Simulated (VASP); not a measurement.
# CrCoPt2 (P4/mmm) in VASP: further runs

Runs on CrCoPt2. Level: LDA. Tasks: single point.

All numbers are computed with VASP 6.6.1; they aren't measurements. Logs are shortened: lines on timing, memory, paths and dates and some standing lists are left out, and cuts for length are marked.

## Step 1: The cell of the first run

The structure is tetragonal, space group P4/mmm (No. 123). The conventional cell has a = 3.819 Å, b = 3.819 Å, c = 3.746 Å, α = 90.00°, β = 90.00°, γ = 90.00°. Cr (site symmetry 4/mmm) has 8 Pt at 2.67 Å and 4 Co at 2.70 Å within 3.5 Å. Within 3.5 Å of Co (site symmetry 4/mmm) lie 8 Pt at 2.67 Å and 4 Cr at 2.70 Å. Pt (site symmetry mmm) has 4 Cr at 2.67 Å and 4 Co at 2.67 Å and 4 Pt at 2.70 Å within 3.5 Å.

## Step 2: Single point, LDA

File INCAR:

```
  PREC = Accurate
  ENCUT = 520
  EDIFF = 1E-7
  ISMEAR = -1
  SIGMA = 0.05
  LREAL = F
  LASPH = T
  NELM = 80
  ALGO = Normal
  ISIF = 2
  LWAVE = F
  LCHARG = T
  GGA = CA
  LELF = T
  LVHAR = T
  NBANDS = 28
```

File KPOINTS:

```
regular mesh
0
Gamma
  8 8 8
```

File POSCAR:

```
CrCoPt2
1.0
    3.8190000000      0.0000000000      0.0000000000
    0.0000000000      3.8190000000      0.0000000000
    0.0000000000      0.0000000000      3.7460000000
Cr Co Pt
1 1 2
Direct
    0.0000000000      0.0000000000      0.0000000000
    0.5000000000      0.5000000000      0.0000000000
    0.0000000000      0.5000000000      0.5000000000
    0.5000000000      0.0000000000      0.5000000000
```

Potentials or basis: VASP PAW LDA potentials, release 64 (Cr_pv, Co, Pt).

Started as:

```bash
> cat potpaw_LDA.64/Cr_pv/POTCAR potpaw_LDA.64/Co/POTCAR potpaw_LDA.64/Pt/POTCAR > POTCAR
> mpirun -np 1 vasp_std > vasp.out
```

OUTCAR:

```text
PREC = Accurate
   ENCUT = 520
   EDIFF = 1E-7
   ISMEAR = -1
   LREAL = F
   LASPH = T
   NELM = 80
   ISIF = 2
   GGA = CA

 ion  position               nearest neighbor table
   1  0.000  0.000  0.000-   3 2.67   4 2.67   3 2.67   4 2.67   3 2.67   3 2.67   4 2.67   4 2.67
                             2 2.70   2 2.70   2 2.70   2 2.70
   2  0.500  0.500  0.000-   3 2.67   4 2.67   3 2.67   4 2.67   4 2.67   4 2.67   3 2.67   3 2.67
                             1 2.70   1 2.70   1 2.70   1 2.70
   3  0.000  0.500  0.500-   1 2.67   2 2.67   1 2.67   2 2.67   1 2.67   1 2.67   2 2.67   2 2.67
                             4 2.70   4 2.70   4 2.70   4 2.70
   4  0.500  0.000  0.500-   1 2.67   2 2.67   1 2.67   2 2.67   2 2.67   2 2.67   1 2.67   1 2.67
                             3 2.70   3 2.70   3 2.70   3 2.70

  LATTYP: Found a simple tetragonal cell.
 ALAT       =     3.8190000000
 C/A-ratio  =     0.9808850484

  Lattice vectors:

 A1 = (   3.8190000000,   0.0000000000,   0.0000000000)
 A2 = (   0.0000000000,   3.8190000000,   0.0000000000)
 A3 = (   0.0000000000,   0.0000000000,   3.7460000000)

Analysis of symmetry for initial positions (statically):
=====================================================================
 Subroutine PRICEL returns:
 Original cell was already a primitive cell.

 Routine SETGRP: Setting up the symmetry group for a
 simple tetragonal supercell.

 Subroutine GETGRP returns: Found 16 space group operations
 (whereof 16 operations were pure point group operations)
 out of a pool of 16 trial point group operations.

The static configuration has the point symmetry D_4h.

Analysis of symmetry for dynamics (positions and initial velocities):
=====================================================================
 Subroutine PRICEL returns:
 Original cell was already a primitive cell.

 Routine SETGRP: Setting up the symmetry group for a
 simple tetragonal supercell.

 Subroutine GETGRP returns: Found 16 space group operations
 (whereof 16 operations were pure point group operations)
 out of a pool of 16 trial point group operations.

The dynamic configuration has the point symmetry D_4h.

 Subroutine INISYM returns: Found 16 space group operations
 (whereof 16 operations are pure point group operations),
 and found     1 'primitive' translations

----------------------------------------------------------------------------------------

                                     Primitive cell

  volume of cell :      54.6345

  direct lattice vectors                    reciprocal lattice vectors
     3.819000000  0.000000000  0.000000000     0.261848651  0.000000000  0.000000000
     0.000000000  3.819000000  0.000000000     0.000000000  0.261848651  0.000000000
     0.000000000  0.000000000  3.746000000     0.000000000  0.000000000  0.266951415

  length of vectors
     3.819000000  3.819000000  3.746000000     0.261848651  0.261848651  0.266951415

  position of ions in fractional coordinates (direct lattice)
     0.000000000  0.000000000  0.000000000
     0.500000000  0.500000000  0.000000000
     0.000000000  0.500000000  0.500000000
     0.500000000  0.000000000  0.500000000

  ion indices of the primitive-cell ions
   primitive index   ion index
                 1           1
                 2           2
                 3           3
                 4           4

----------------------------------------------------------------------------------------

 KPOINTS: regular mesh

Automatic generation of k-mesh.
 Grid dimensions read from file:
 generate k-points for:    8    8    8

 Generating k-lattice:

  Cartesian coordinates                     Fractional coordinates (reciprocal lattice)
     0.032731081  0.000000000  0.000000000     0.125000000  0.000000000  0.000000000
     0.000000000  0.032731081  0.000000000     0.000000000  0.125000000  0.000000000
     0.000000000  0.000000000  0.033368927     0.000000000  0.000000000  0.125000000

  Length of vectors
     0.032731081  0.032731081  0.033368927

  Shift w.r.t. Gamma in fractional coordinates (k-lattice)
     0.000000000  0.000000000  0.000000000

 Subroutine IBZKPT returns following result:
 ===========================================

 Found     75 irreducible k-points:

 Following reciprocal coordinates:
            Coordinates               Weight
  0.000000  0.000000  0.000000      1.000000
  0.125000  0.000000  0.000000      4.000000
  0.250000  0.000000  0.000000      4.000000
  0.375000  0.000000  0.000000      4.000000
  0.500000  0.000000  0.000000      2.000000
  0.125000  0.125000  0.000000      4.000000
[... 16 lines left out ...]
  0.375000  0.125000  0.125000     16.000000
  0.500000  0.125000  0.125000      8.000000
 [... further k-points ...]
   k-points           NKPTS =     75   k-points in BZ     NKDIM =     75   number of bands    NBANDS=     28
   number of dos      NEDOS =    301   number of ions     NIONS =      4
   total plane-waves  NPLWV =  21952
   dimension x,y,z NGX =    28 NGY =   28 NGZ =   28
   dimension x,y,z NGXF=    56 NGYF=   56 NGZF=   56
   ions per type =               1   1   2
   NGX,Y,Z   is equivalent  to a cutoff of  12.19, 12.19, 12.43 a.u.
   NGXF,Y,Z  is equivalent  to a cutoff of  24.38, 24.38, 24.85 a.u.
 SYSTEM =  unknown system
   PREC   = accura    normal or accurate (medium, high low for compatibility)
   ISTART =      0    job   : 0-new  1-cont  2-samecut
   ICHARG =      2    charge: 1-file 2-atom 10-const
   ISPIN  =      1    spin polarized calculation?
   LNONCOLLINEAR =      F non collinear calculations
   LSORBIT =      F    spin-orbit coupling
   LASPH  =      T    aspherical Exc in radial PAW
   ENCUT  =  520.0 eV  38.22 Ry    6.18 a.u.   7.10  7.10  6.97*2*pi/ulx,y,z
   NELM   =     80;   NELMIN=  2; NELMDL= -5     # of ELM steps
   EDIFF  = 0.1E-06   stopping-criterion for ELM
   LREAL  =      F    real-space projection
   EDIFFG = 0.1E-05   stopping-criterion for IOM
   NSW    =      0    number of steps for IOM
   IBRION =     -1    ionic relax: 0-MD 1-quasi-New 2-CG
   NFREE  =      0    steps in history (QN), initial steepest desc. (CG)
   ISIF   =      2    stress and relaxation
   ISYM   =      2    0-nonsym 1-usesym 2-fastsym
   POTIM  = 0.5000    time-step for ionic-motion
   TEBEG  =    0.0;   TEEND  =   0.0 temperature during run
   PSTRESS=    0.0 pullay stress
   NELECT =      41.0000    total number of electrons
   NUPDOWN=      -1.0000    fix difference up-down
   EMIN   =  10.00;   EMAX   =-10.00  energy-range for DOS
   EFERMI =   0.00;   METHOD = LEGACY
   ISMEAR =    -1;   SIGMA  =   0.05  broadening in eV -4-tet -1-fermi 0-gaus
   EFERMI_NEDOS =   21; number of points for ismear=-14 and -15
   IALGO  =     38    algorithm
   IMIX   =      4    mixing-type and parameters
     AMIX     =   0.40;   BMIX     =  1.00
     AMIX_MAG =   1.60;   BMIX_MAG =  1.00
  volume/ion in A,a.u.               =      13.66        92.17
  Fermi-wavevector in a.u.,A,eV,Ry     =   1.487694  2.811335 30.112889  2.213235
  Thomas-Fermi vector in A             =   2.600823
   LORBIT       =      0    0 simple, 1 ext, 2 COOP (PROOUT), +10 PAW based schemes
   GGA     = CA    functional components
   LHFCALC =     F    Hartree Fock is set to
   AEXX    =    0.0000 exact exchange contribution
   IVDW    =     0    specifies the selected vdW correction
   LEPSILON=     F    determine dielectric tensor
   LRPA    =     F    only Hartree local field effects (RPA)
 non-spin polarized calculation
  energy-cutoff  :      520.00
  volume of cell :       54.63
 maximum number of plane-waves:      1490
   NGX = 15   NGY = 15   NGZ = 13

 number of electron      40.9999981 magnetization

 Free energy of the ion-electron system (eV)
  ---------------------------------------------------
  ext. energy  EPLUGINS =         0.00000000
  ---------------------------------------------------
  free energy    TOTEN  =       -33.72205714 eV

  energy without entropy =      -33.64498249  energy(sigma->0) =      -33.68351981

 E-fermi :  10.5390     XC(G=0): -13.5411

 val. band max:       10.5374104706   @ k =   0.5000   0.1250   0.2500
 cond. band min:      10.5424261245   @ k =   0.3750   0.0000   0.3750
 fundamental gap:      0.0050156540
 Fermi energy:        10.5389937767

 k-point     1 :       0.0000    0.0000    0.0000
  band No.  band energies     occupation
      1     -32.5082      2.00000
      2     -32.4852      2.00000
      3     -32.4852      2.00000
      4       0.9086      2.00000
      5       3.4900      2.00000
      6       4.1263      2.00000
[... 20 lines left out ...]
     27      12.7994      0.00000
     28      15.6113      0.00000

 k-point     2 :       0.1250    0.0000    0.0000
  band No.  band energies     occupation
      1     -32.5085      2.00000
      2     -32.4864      2.00000
      3     -32.4852      2.00000
      4       1.1225      2.00000
      5       3.6371      2.00000
      6       4.2623      2.00000
[... 20 lines left out ...]
     27      13.8255      0.00000
     28      15.6115      0.00000

 k-point     3 :       0.2500    0.0000    0.0000
  band No.  band energies     occupation
      1     -32.5092      2.00000
      2     -32.4895      2.00000
      3     -32.4852      2.00000
      4       1.7418      2.00000
      5       4.0193      2.00000
      6       4.6670      2.00000
[... 20 lines left out ...]
     27      15.4160      0.00000
     28      15.6115      0.00000

 k-point     4 :       0.3750    0.0000    0.0000
  band No.  band energies     occupation
      1     -32.5100      2.00000
      2     -32.4925      2.00000
      3     -32.4853      2.00000
      4       2.6819      2.00000
      5       4.2834      2.00000
      6       5.1223      2.00000
[... 20 lines left out ...]
     27      16.7669      0.00000
     28      17.1380      0.00000

 k-point     5 :       0.5000    0.0000    0.0000
  band No.  band energies     occupation
      1     -32.5103      2.00000
      2     -32.4938      2.00000
      3     -32.4854      2.00000
      4       3.7002      2.00000
      5       3.7261      2.00000
      6       5.3371      2.00000
[... 20 lines left out ...]
     27      18.3250      0.00000
     28      18.4605      0.00000

 k-point     6 :       0.1250    0.1250    0.0000
  band No.  band energies     occupation
      1     -32.5088      2.00000
      2     -32.4866      2.00000
      3     -32.4863      2.00000
      4       1.3257      2.00000
      5       3.7868      2.00000
      6       4.3367      2.00000
[... 463 lines left out ...]
      5       3.8680      2.00000
      6       4.3827      2.00000
[... 20 lines left out ...]
     27      13.7636      0.00000
     28      15.6122      0.00000

 k-point    22 :       0.2500    0.1250    0.1250
  band No.  band energies     occupation
      1     -32.5109      2.00000
      2     -32.4893      2.00000
      3     -32.4866      2.00000
      4       2.0780      2.00000
      5       4.2470      2.00000
      6       4.6697      2.00000
[... 20 lines left out ...]
     27      14.8930      0.00000
     28      15.6130      0.00000

 k-point    23 :       0.3750    0.1250    0.1250
  band No.  band energies     occupation
      1     -32.5113      2.00000
      2     -32.4920      2.00000
      3     -32.4866      2.00000
      4       2.9522      2.00000
      5       4.5175      2.00000
      6       5.1182      2.00000
[... 20 lines left out ...]
     27      15.8803      0.00000
     28      16.1786      0.00000

 k-point    24 :       0.5000    0.1250    0.1250
  band No.  band energies     occupation
      1     -32.5115      2.00000
      2     -32.4932      2.00000
      3     -32.4866      2.00000
      4       3.9188      2.00000
      5       3.9529      2.00000
      6       5.5347      2.00000
[... 20 lines left out ...]
     27      16.8918      0.00000
     28      17.1027      0.00000

 [... further k-points ...]

------------------------ aborting loop because EDIFF is reached ----------------------------------------

  FORCE on cell =-STRESS in cart. coord.  units (eV):
  Direction    XX          YY          ZZ          XY          YZ          ZX
  --------------------------------------------------------------------------------------
  -------------------------------------------------------------------------------------
  Total       -7.0637182     -7.0637182     -6.8452561      0.0000000      0.0000000      0.0000000
  in kB     -207.1461468   -207.1461468   -200.7396635      0.0000000      0.0000000      0.0000000
  external PRESSURE =    -205.0106524 kB  Pullay stress =       0.0000000 kB

 VOLUME and BASIS-vectors are now :
 -----------------------------------------------------------------------------
  energy-cutoff  :      520.00
  volume of cell :       54.63
      direct lattice vectors                 reciprocal lattice vectors
     3.819000000  0.000000000  0.000000000     0.261848651  0.000000000  0.000000000
     0.000000000  3.819000000  0.000000000     0.000000000  0.261848651  0.000000000
     0.000000000  0.000000000  3.746000000     0.000000000  0.000000000  0.266951415

 POSITION                                       TOTAL-FORCE (eV/Angst)
 -----------------------------------------------------------------------------------
      0.00000      0.00000      0.00000         0.000000      0.000000      0.000000
      1.90950      1.90950      0.00000         0.000000      0.000000      0.000000
      0.00000      1.90950      1.87300         0.000000      0.000000      0.000000
      1.90950      0.00000      1.87300         0.000000      0.000000      0.000000
 -----------------------------------------------------------------------------------
    total drift:                                0.000000      0.000000      0.000000

  FREE ENERGIE OF THE ION-ELECTRON SYSTEM (eV)
  ---------------------------------------------------
  free  energy   TOTEN  =       -33.7220571386 eV

  energy  without entropy=      -33.6449824907  energy(sigma->0) =      -33.68351981
```

Run time: 3.4 min. Hardware: 1 thread of Intel Xeon 8259CL, shared host; peak memory 0.24 GiB.

Results:

```yaml
Free_energy: -33.7221 eV
Pressure: -20.5 GPa
Band_gap_on_the_k_mesh: zero (an odd number of electrons rules out a gap without spin polarisation)
```

Levels at points of the mesh, in eV from the Fermi level:
```tsv
k point	band 17	band 18	band 19	band 20	band 21	band 22	band 23	band 24	band 25	band 26
(0.00, 0.00, 0.00)	0.30	0.30	0.44	0.77	0.88	0.93	1.43	1.43	1.88	1.88
(0.50, 0.00, 0.00)	-1.15	-0.97	-0.49	-0.45	-0.44	-0.07	0.30	0.39	1.42	5.07
(0.50, 0.50, 0.00)	-1.93	-1.92	-1.81	-1.10	-0.25	-0.23	-0.23	1.85	2.02	2.05
(0.00, 0.00, 0.50)	-2.03	-1.11	-1.03	-0.49	-0.49	-0.13	0.19	0.44	0.89	5.07
(0.50, 0.00, 0.50)	-2.23	-1.03	-1.00	-0.92	-0.24	-0.24	-0.05	1.20	1.92	2.38
(0.50, 0.50, 0.50)	-0.41	-0.35	-0.35	-0.03	-0.03	0.09	0.67	0.73	0.80	0.80
```

Caveat: the cell stands under tension; spin-orbit coupling is left out, which moves the levels of the heavy elements; the run has no spin polarisation.

## Step 3: Single point, LDA, collinear spin, zero start

File INCAR:

```
PREC = Accurate ; ENCUT = 520
EDIFF = 1E-7 ; ISMEAR = -1
SIGMA = 0.05 ; LREAL = False
LASPH = True ; NELM = 150
ALGO = Normal ; ISIF = 2
LWAVE = False ; LCHARG = False
ISPIN = 2 ; MAGMOM = 0 0 0 0
LORBIT = 11 ; NUPDOWN = 0.0
LMAXMIX = 4 ; NBANDS = 32
```

KPOINTS is that of step 2.

POSCAR is that of step 2.

Potentials or basis: VASP PAW LDA potentials, release 64 (Cr_pv, Co, Pt).

Started as:

```bash
> cat potpaw_LDA.64/Cr_pv/POTCAR potpaw_LDA.64/Co/POTCAR potpaw_LDA.64/Pt/POTCAR > POTCAR
> mpirun -np 1 vasp_std > vasp.out
```

Wall time 8.5 min (1 thread of Intel Xeon 8259CL, shared host); peak memory 0.31 GiB.

It converged, with:

```yaml
Free_energy: -33.7221 eV
Pressure: -20.5 GPa
Net_moment: 0.00 μB per cell
Valence_electrons_inside_the_program's_atomic_spheres: Cr 10.70; Co 8.16; Pt 9.42
```

Stress tensor (GPa, compression positive):
```
-20.70   0.00   0.00
  0.00 -20.70   0.00
  0.00   0.00 -20.06
```

Caveat: the cell stands under tension; spin-orbit coupling is left out, which moves the levels of the heavy elements; the total moment is fixed, so each spin has its own Fermi level.

## Step 4: Single point, LDA, collinear spin, ferrimagnetic start

File INCAR:

```
PREC = Accurate ; ENCUT = 520
EDIFF = 1E-6 ; ISMEAR = -1
SIGMA = 0.05 ; LREAL = False
LASPH = True ; NELM = 150
ALGO = Normal ; ISIF = 2
LWAVE = False ; LCHARG = False
ISPIN = 2 ; MAGMOM = 0.5 -0.27 0 0
LORBIT = 11 ; NUPDOWN = 0.23
LMAXMIX = 4 ; NBANDS = 32
```

File KPOINTS:

```
Automatic mesh
0
Gamma
  8 8 8
```

POSCAR is that of step 3.

Potentials or basis: VASP PAW LDA potentials, release 64 (Cr_pv, Co, Pt).

Started as:

```bash
> cat potpaw_LDA.64/Cr_pv/POTCAR potpaw_LDA.64/Co/POTCAR potpaw_LDA.64/Pt/POTCAR > POTCAR
> mpirun -np 1 vasp_std > vasp.out
```

OUTCAR:

```text
PREC = Accurate
   ENCUT = 520
   EDIFF = 1E-6
   ISMEAR = -1
   LREAL = False
   LASPH = True
   NELM = 150
   ISIF = 2
   ISPIN = 2
   LORBIT = 11
   NUPDOWN = 0.23

 ion  position               nearest neighbor table
   1  0.000  0.000  0.000-   3 2.67   4 2.67   3 2.67   4 2.67   3 2.67   3 2.67   4 2.67   4 2.67
                             2 2.70   2 2.70   2 2.70   2 2.70
   2  0.500  0.500  0.000-   3 2.67   4 2.67   3 2.67   4 2.67   4 2.67   4 2.67   3 2.67   3 2.67
                             1 2.70   1 2.70   1 2.70   1 2.70
   3  0.000  0.500  0.500-   1 2.67   2 2.67   1 2.67   2 2.67   1 2.67   1 2.67   2 2.67   2 2.67
                             4 2.70   4 2.70   4 2.70   4 2.70
[... 1916 lines left out ...]
     0.000000000  0.000000000  3.746000000     0.000000000  0.000000000  0.266951415

 POSITION                                       TOTAL-FORCE (eV/Angst)
 -----------------------------------------------------------------------------------
      0.00000      0.00000      0.00000         0.000000      0.000000      0.000000
      1.90950      1.90950      0.00000         0.000000      0.000000      0.000000
      0.00000      1.90950      1.87300         0.000000      0.000000      0.000000
      1.90950      0.00000      1.87300         0.000000      0.000000      0.000000
 -----------------------------------------------------------------------------------
    total drift:                               -0.000000      0.000000      0.000000

  FREE ENERGIE OF THE ION-ELECTRON SYSTEM (eV)
  ---------------------------------------------------
  free  energy   TOTEN  =       -33.7232262205 eV

  energy  without entropy=      -33.6463917766  energy(sigma->0) =      -33.68480900

 total charge

# of ion       s       p       d       tot
------------------------------------------
    1        0.332   6.278   4.087  10.697
    2        0.409   0.444   7.310   8.163
    3        0.729   0.702   7.985   9.416
    4        0.729   0.702   7.985   9.416
--------------------------------------------------
tot          2.199   8.125  27.367  37.692

 magnetization (x)

# of ion       s       p       d       tot
------------------------------------------
    1       -0.000  -0.001   0.041   0.040
    2       -0.000  -0.000   0.174   0.174
    3       -0.001  -0.003   0.013   0.009
    4       -0.001  -0.003   0.013   0.009
--------------------------------------------------
tot         -0.003  -0.008   0.242   0.231
```

Run time: 8.8 min. Hardware: 1 thread of Intel Xeon 8259CL, shared host; peak memory 0.31 GiB.

Results:

```yaml
Free_energy: -33.7232 eV
Pressure: -20.4 GPa
Net_moment: 0.23 μB per cell
Site_moments: Cr +0.04; Co +0.17; Pt +0.01 μB
Valence_electrons_inside_the_program's_atomic_spheres: Cr 10.70; Co 8.16; Pt 9.42
```

Stress tensor (GPa, compression positive):
```
-20.67   0.00   0.00
  0.00 -20.67   0.00
  0.00   0.00 -19.98
```

Caveat: the cell stands under tension; spin-orbit coupling is left out, which moves the levels of the heavy elements; the total moment is fixed, so each spin has its own Fermi level.

[end of part 1 of 2]
